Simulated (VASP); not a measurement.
# Rh (Fm-3m) in VASP: further runs

The runs below take Rh through relaxation of cell and atoms, single point, with LDA.

All numbers are computed with VASP 6.6.1; they aren't measurements. Logs are shortened: lines on timing, memory, paths and dates and some standing lists are left out, and cuts for length are marked.

### 1 The cell of the first run

Symmetry: Fm-3m, No. 225, cubic system. The conventional cell has a = 3.796 Å, b = 3.796 Å, c = 3.796 Å, α = 90.00°, β = 90.00°, γ = 90.00°. Rh (site symmetry m-3m) has 12 Rh at 2.68 Å within 3.5 Å.

### 2 Relaxation of cell and atoms, LDA

File INCAR:

```
SYSTEM = Rh
PREC = Accurate
ENCUT = 500
EDIFF = 1E-7
ISMEAR = -1
SIGMA = 0.1
LREAL = .False.
LASPH = .True.
NELM = 120
ALGO = Normal
ISIF = 3
LWAVE = .False.
LCHARG = .False.
GGA = CA
IBRION = 2
NSW = 100
EDIFFG = -0.002
GGA_COMPAT = .False.
NELMIN = 4
```

File KPOINTS:

```
regular mesh
0
Gamma
  16 16 16
  0 0 0
```

File POSCAR:

```
Rh
1.0
    0.0000000000      1.8978500000      1.8978500000
    1.8978500000      0.0000000000      1.8978500000
    1.8978500000      1.8978500000      0.0000000000
Rh
1
Direct
    0.0000000000      0.0000000000      0.0000000000
```

Potentials or basis: VASP PAW LDA potentials, release 64 (Rh_pv).

Launch:

```bash
$ cat potpaw_LDA.64/Rh_pv/POTCAR > POTCAR
$ mpirun -np 1 vasp_std > vasp.out
```

OUTCAR:

```text
SYSTEM = Rh
   PREC = Accurate
   ENCUT = 500
   EDIFF = 1E-7
   ISMEAR = -1
   LREAL = .False.
   LASPH = .True.
   NELM = 120
   ISIF = 3
   GGA = CA
   IBRION = 2
   NSW = 100
   EDIFFG = -0.002
   NELMIN = 4

 ion  position               nearest neighbor table
   1  0.000  0.000  0.000-

  LATTYP: Found a face centered cubic cell.
 ALAT       =     3.7957000000

  Lattice vectors:

 A1 = (   0.0000000000,   1.8978500000,   1.8978500000)
 A2 = (   1.8978500000,   0.0000000000,   1.8978500000)
 A3 = (   1.8978500000,   1.8978500000,   0.0000000000)

Analysis of symmetry for initial positions (statically):
=====================================================================
 Subroutine PRICEL returns:
 Original cell was already a primitive cell.

 Routine SETGRP: Setting up the symmetry group for a
 face centered cubic supercell.

 Subroutine GETGRP returns: Found 48 space group operations
 (whereof 48 operations were pure point group operations)
 out of a pool of 48 trial point group operations.

The static configuration has the point symmetry O_h .

Analysis of symmetry for dynamics (positions and initial velocities):
=====================================================================
 Subroutine PRICEL returns:
 Original cell was already a primitive cell.

 Routine SETGRP: Setting up the symmetry group for a
 face centered cubic supercell.

 Subroutine GETGRP returns: Found 48 space group operations
 (whereof 48 operations were pure point group operations)
 out of a pool of 48 trial point group operations.

The dynamic configuration has the point symmetry O_h .

 Subroutine INISYM returns: Found 48 space group operations
 (whereof 48 operations are pure point group operations),
 and found     1 'primitive' translations

----------------------------------------------------------------------------------------

                                     Primitive cell

  volume of cell :      13.6715

  direct lattice vectors                    reciprocal lattice vectors
     0.000000000  1.897850000  1.897850000    -0.263456016  0.263456016  0.263456016
     1.897850000  0.000000000  1.897850000     0.263456016 -0.263456016  0.263456016
     1.897850000  1.897850000  0.000000000     0.263456016  0.263456016 -0.263456016

  length of vectors
     2.683965209  2.683965209  2.683965209     0.456319205  0.456319205  0.456319205

  position of ions in fractional coordinates (direct lattice)
     0.000000000  0.000000000  0.000000000

  ion indices of the primitive-cell ions
   primitive index   ion index
                 1           1

----------------------------------------------------------------------------------------

 KPOINTS: regular mesh

Automatic generation of k-mesh.
 Grid dimensions read from file:
 generate k-points for:   16   16   16

 Generating k-lattice:

  Cartesian coordinates                     Fractional coordinates (reciprocal lattice)
    -0.016466001  0.016466001  0.016466001     0.062500000  0.000000000  0.000000000
     0.016466001 -0.016466001  0.016466001     0.000000000  0.062500000  0.000000000
     0.016466001  0.016466001 -0.016466001     0.000000000  0.000000000  0.062500000

  Length of vectors
     0.028519950  0.028519950  0.028519950

  Shift w.r.t. Gamma in fractional coordinates (k-lattice)
     0.000000000  0.000000000  0.000000000

 Subroutine IBZKPT returns following result:
 ===========================================

 Found    145 irreducible k-points:

 Following reciprocal coordinates:
            Coordinates               Weight
  0.000000  0.000000  0.000000      1.000000
  0.062500  0.000000  0.000000      8.000000
  0.125000  0.000000  0.000000      8.000000
  0.187500  0.000000  0.000000      8.000000
  0.250000  0.000000  0.000000      8.000000
  0.312500  0.000000  0.000000      8.000000
[... 16 lines left out ...]
 -0.125000  0.062500  0.000000     24.000000
 -0.062500  0.062500  0.000000     12.000000
 [... further k-points ...]
   k-points           NKPTS =    145   k-points in BZ     NKDIM =    145   number of bands    NBANDS=     11
   number of dos      NEDOS =    301   number of ions     NIONS =      1
   total plane-waves  NPLWV =   8000
   dimension x,y,z NGX =    20 NGY =   20 NGZ =   20
   dimension x,y,z NGXF=    40 NGYF=   40 NGZF=   40
   ions per type =               1
   NGX,Y,Z   is equivalent  to a cutoff of  12.39, 12.39, 12.39 a.u.
   NGXF,Y,Z  is equivalent  to a cutoff of  24.78, 24.78, 24.78 a.u.
 SYSTEM =  Rh
   PREC   = accura    normal or accurate (medium, high low for compatibility)
   ISTART =      0    job   : 0-new  1-cont  2-samecut
   ICHARG =      2    charge: 1-file 2-atom 10-const
   ISPIN  =      1    spin polarized calculation?
   LNONCOLLINEAR =      F non collinear calculations
   LSORBIT =      F    spin-orbit coupling
   LASPH  =      T    aspherical Exc in radial PAW
   ENCUT  =  500.0 eV  36.75 Ry    6.06 a.u.   4.89  4.89  4.89*2*pi/ulx,y,z
   NELM   =    120;   NELMIN=  4; NELMDL= -5     # of ELM steps
   EDIFF  = 0.1E-06   stopping-criterion for ELM
   LREAL  =      F    real-space projection
   EDIFFG = -.2E-02   stopping-criterion for IOM
   NSW    =    100    number of steps for IOM
   IBRION =      2    ionic relax: 0-MD 1-quasi-New 2-CG
   NFREE  =      1    steps in history (QN), initial steepest desc. (CG)
   ISIF   =      3    stress and relaxation
   ISYM   =      2    0-nonsym 1-usesym 2-fastsym
   POTIM  = 0.5000    time-step for ionic-motion
   TEBEG  =    0.0;   TEEND  =   0.0 temperature during run
   PSTRESS=    0.0 pullay stress
   NELECT =      15.0000    total number of electrons
   NUPDOWN=      -1.0000    fix difference up-down
   EMIN   =  10.00;   EMAX   =-10.00  energy-range for DOS
   EFERMI =   0.00;   METHOD = LEGACY
   ISMEAR =    -1;   SIGMA  =   0.10  broadening in eV -4-tet -1-fermi 0-gaus
   EFERMI_NEDOS =   21; number of points for ismear=-14 and -15
   IALGO  =     38    algorithm
   IMIX   =      4    mixing-type and parameters
     AMIX     =   0.40;   BMIX     =  1.00
     AMIX_MAG =   1.60;   BMIX_MAG =  1.00
  volume/ion in A,a.u.               =      13.67        92.26
  Fermi-wavevector in a.u.,A,eV,Ry     =   1.688496  3.190795 38.790465  2.851019
  Thomas-Fermi vector in A             =   2.770792
   LORBIT       =      0    0 simple, 1 ext, 2 COOP (PROOUT), +10 PAW based schemes
   GGA     = CA    functional components
   LHFCALC =     F    Hartree Fock is set to
   AEXX    =    0.0000 exact exchange contribution
   IVDW    =     0    specifies the selected vdW correction
   LEPSILON=     F    determine dielectric tensor
   LRPA    =     F    only Hartree local field effects (RPA)
 conjugate gradient relaxation of ions
 non-spin polarized calculation
  energy-cutoff  :      500.00
  volume of cell :       13.67
 maximum number of plane-waves:       360
   NGX =  9   NGY =  9   NGZ =  9

--------------------------------------- Ionic step        1  -------------------------------------------

 number of electron      15.0000007 magnetization

 Free energy of the ion-electron system (eV)
  ---------------------------------------------------
  ext. energy  EPLUGINS =         0.00000000
  ---------------------------------------------------
  free energy    TOTEN  =        -8.69429901 eV

  energy without entropy =       -8.64934924  energy(sigma->0) =       -8.67182413

------------------------ aborting loop because EDIFF is reached ----------------------------------------

  FORCE on cell =-STRESS in cart. coord.  units (eV):
  Direction    XX          YY          ZZ          XY          YZ          ZX
  --------------------------------------------------------------------------------------
  -------------------------------------------------------------------------------------
  Total       -0.7201928     -0.7201928     -0.7201928      0.0000000      0.0000000      0.0000000
  in kB      -84.4002461    -84.4002461    -84.4002461      0.0000000      0.0000000      0.0000000
  external PRESSURE =     -84.4002461 kB  Pullay stress =       0.0000000 kB
[... 195 lines left out ...]
  energy  without entropy=       -8.6618957573  energy(sigma->0) =       -8.68338528

--------------------------------------- Ionic step        7  -------------------------------------------

 number of electron      15.0000003 magnetization

 Free energy of the ion-electron system (eV)
  ---------------------------------------------------
  ext. energy  EPLUGINS =         0.00000000
  ---------------------------------------------------
  free energy    TOTEN  =        -8.70488695 eV

  energy without entropy =       -8.66197366  energy(sigma->0) =       -8.68343030

 E-fermi :  12.3585     XC(G=0): -14.5730

 val. band max:       12.3566510701   @ k =   0.3125   0.2500   0.0000
 cond. band min:      12.3611634571   @ k =  -0.3750   0.0625   0.0000
 fundamental gap:      0.0045123871
 Fermi energy:        12.3584722486

 k-point     1 :       0.0000    0.0000    0.0000
  band No.  band energies     occupation
      1     -33.8571      2.00000
      2     -33.8571      2.00000
      3     -33.8571      2.00000
      4       4.0760      2.00000
      5       9.0851      2.00000
      6       9.0851      2.00000
      7       9.0851      2.00000
      8      11.3297      1.99993
      9      11.3297      1.99993
     10      28.2776      0.00000
     11      32.6222      0.00000
[... 309 lines left out ...]
 k-point    24 :      -0.0625    0.0625    0.0000
  band No.  band energies     occupation
      1     -33.9369      2.00000
      2     -33.8811      2.00000
      3     -33.8632      2.00000
      4       4.5030      2.00000
      5       8.8720      2.00000
      6       9.2392      2.00000
      7       9.2906      2.00000
      8      11.1276      1.99999
      9      11.3551      1.99991
     10      28.9078      0.00000
     11      32.2148      0.00000

 [... further k-points ...]
[... 5 lines left out ...]
  --------------------------------------------------------------------------------------
  -------------------------------------------------------------------------------------
  Total       -0.0004712     -0.0004712     -0.0004712      0.0000000      0.0000000     -0.0000000
  in kB       -0.0568500     -0.0568500     -0.0568500      0.0000000      0.0000000     -0.0000000
  external PRESSURE =      -0.0568500 kB  Pullay stress =       0.0000000 kB
[... 16 lines left out ...]
  FREE ENERGIE OF THE ION-ELECTRON SYSTEM (eV)
  ---------------------------------------------------
  free  energy   TOTEN  =        -8.7048869458 eV

  energy  without entropy=       -8.6619736575  energy(sigma->0) =       -8.68343030

 reached required accuracy - stopping structural energy minimisation
```

Run time: 61 s. Hardware: 1 thread of Intel Xeon 8481C, shared host; peak memory 0.14 GiB.

What came out:

```
Free energy                           : -8.7049 eV
Relaxed volume                        : 13.28 Å³/atom
Relaxed cell                          : a = 2.658 Å, b = 2.658 Å, c = 2.658 Å, α = 60.00°, β = 60.00°, γ = 60.00°
Space group after relaxing (to 0.1 Å) : Fm-3m (No. 225)
Energy gained by relaxing             : 10.6 meV/atom
Ionic steps                           : 7
Pressure after relaxing               : 0.0 GPa
Band gap on the k mesh                : zero (an odd number of electrons rules out a gap without spin polarisation)
```

Step by step:
```
step  energy change (eV)  largest force (eV/Å)  pressure (GPa)  volume (Å³)
   1              0.0000                0.0000           -8.44        13.67
   2              0.0728                0.0000           29.35        12.30
   3             -0.0106                0.0000           -0.25        13.29
   4             -0.0106                0.0000           -0.05        13.28
   5             -0.0106                0.0000            0.14        13.27
   6             -0.0106                0.0000           -0.30        13.29
   7             -0.0106                0.0000           -0.01        13.28
```

Final structure:
```xyz
1
Lattice="0.0000 1.8796 1.8796 1.8796 0.0000 1.8796 1.8796 1.8796 0.0000" Properties=species:S:1:pos:R:3 pbc="T T T"
Rh    0.0000    0.0000    0.0000
```

Levels at points of the mesh, in eV from the Fermi level:
```tsv
k point	band 5	band 6	band 7	band 8	band 9	band 10
(0.00, 0.00, 0.00)	-3.27	-3.27	-3.27	-1.03	-1.03	15.92
(0.50, 0.00, 0.00)	-3.35	-3.35	0.63	0.63	0.66	8.96
(0.50, 0.50, 0.00)	-6.30	0.61	1.06	1.06	3.25	12.70
```

LDA usually gives volumes a few per cent too small. Zero-point motion and thermal expansion aren't in these numbers.

### 3 Single point, LDA

This run uses another cell than the first one, of 13.24 Å³/atom.

File INCAR:

```
ALGO = Normal ; EDIFF = 1E-6
ENCUT = 500 ; GGA_COMPAT = False
ISIF = 2 ; ISMEAR = -1
LASPH = True ; LCHARG = False
LREAL = False ; LWAVE = False
NBANDS = 14 ; NELM = 120
PREC = Accurate ; SIGMA = 0.1
```

File KPOINTS:

```
k-points
0
Gamma
  16 16 16
```

File POSCAR:

```
Rh
1.0
    0.0000000000      1.8777700899      1.8777700899
    1.8777700899      0.0000000000      1.8777700899
    1.8777700899      1.8777700899      0.0000000000
Rh
1
Direct
    0.0000000000      0.0000000000      0.0000000000
```

Potentials or basis: VASP PAW LDA potentials, release 64 (Rh_pv).

Launch:

```bash
$ cat potpaw_LDA.64/Rh_pv/POTCAR > POTCAR
$ mpirun -np 1 vasp_std > vasp.out
```

It took 17 s on 1 thread of Intel Xeon 8481C, shared host; peak memory 0.14 GiB.

The run converged. Its results:

* Free energy: -8.7046 eV
* Pressure: 0.9 GPa
* Band gap on the k mesh: zero (an odd number of electrons rules out a gap without spin polarisation)

Levels at points of the mesh, in eV from the Fermi level:
| k point | band 4 | band 5 | band 6 | band 7 | band 8 | band 9 | band 10 | band 11 |
| --- | --- | --- | --- | --- | --- | --- | --- | --- |
| (0.00, 0.00, 0.00) | -8.30 | -3.29 | -3.29 | -3.29 | -1.03 | -1.03 | 15.92 | 20.26 |
| (0.50, 0.00, 0.00) | -6.49 | -3.36 | -3.36 | 0.63 | 0.63 | 0.66 | 8.99 | 15.45 |
| (0.50, 0.50, 0.00) | -6.70 | -6.33 | 0.61 | 1.07 | 1.07 | 3.26 | 12.74 | 13.43 |
